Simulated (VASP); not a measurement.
CoMo2S4: single point with PBE+U

The system is CoMo2S4.

```
S Co Mo
1.0
    -0.00783    3.21378   -0.04758
     3.66537   -1.69068    5.15580
     2.85655    0.06814   -5.15445
S Co Mo
4 1 2
Direct
  0.98543 0.98032 0.98302
  0.33935 0.72323 0.02096
  0.09927 0.21076 0.44211
  0.90343 0.77941 0.54846
  0.62917 0.27204 0.97879
  0.23534 0.50769 0.30617
  0.76487 0.47294 0.67778
```

```yaml
Program: VASP 6.6.1
Task: single point
Functional: PBE
Potentials_or_basis: VASP PAW PBE potentials, release 64 (S, Co, Mo_sv)
Cutoff: 520 eV
k_mesh: 6 × 3 × 4, shifted
Occupations: fermi-dirac, width 0.1 eV
Spin: no spin polarisation
Hubbard_terms: Co d U = 2.34 eV, Mo d U = 0.72 eV
Dipole_correction: no
k_mesh_for_the_DOS: 9 × 5 × 6
Occupations_for_the_DOS: tetrahedron
Further_INCAR_settings: ALGO = Normal; EDIFF = 1e-06
```

```
Valence electrons inside the program's atomic spheres : S 3.54, 3.66, 3.74, 3.71; Co 8.28; Mo 12.58, 12.62
```

Levels at points of the mesh, in eV from the Fermi level:
```
           k point  band 27  band 28  band 29  band 30  band 31  band 32  band 33  band 34
(0.00, 0.00, 0.00)    -1.25    -1.05    -0.90    -0.55     0.01     0.45     0.95     1.28
(0.00, 0.00, 0.50)    -1.28    -0.95    -0.77    -0.68    -0.40    -0.22     0.01     1.23
```

Eigenvalues of the final occupation matrices:
```csv
site,spin,trace,eigenvalues
site 5 d,1,3.78,0.69 0.72 0.78 0.79 0.80
site 5 d,2,3.78,0.69 0.72 0.78 0.79 0.80
site 6 d,1,2.06,0.34 0.38 0.43 0.44 0.47
site 6 d,2,2.06,0.34 0.38 0.43 0.44 0.47
site 7 d,1,2.08,0.36 0.38 0.41 0.45 0.48
site 7 d,2,2.08,0.36 0.38 0.41 0.45 0.48
```

It took 8.7 min on 1 thread of Intel(R) Xeon(R) Platinum 8259CL CPU @ 2.50GHz (Skylake/Cascade Lake), with other jobs on the host, peak memory 0.57 GiB.

Caveat: an odd number of electrons without spin polarisation forces a metal; a magnetic or distorted state may lie lower; the run has no spin polarisation; U without spin polarisation on a metal has little footing. Spin polarisation is off, so any magnetic state and its effect on volume and gap are missing.
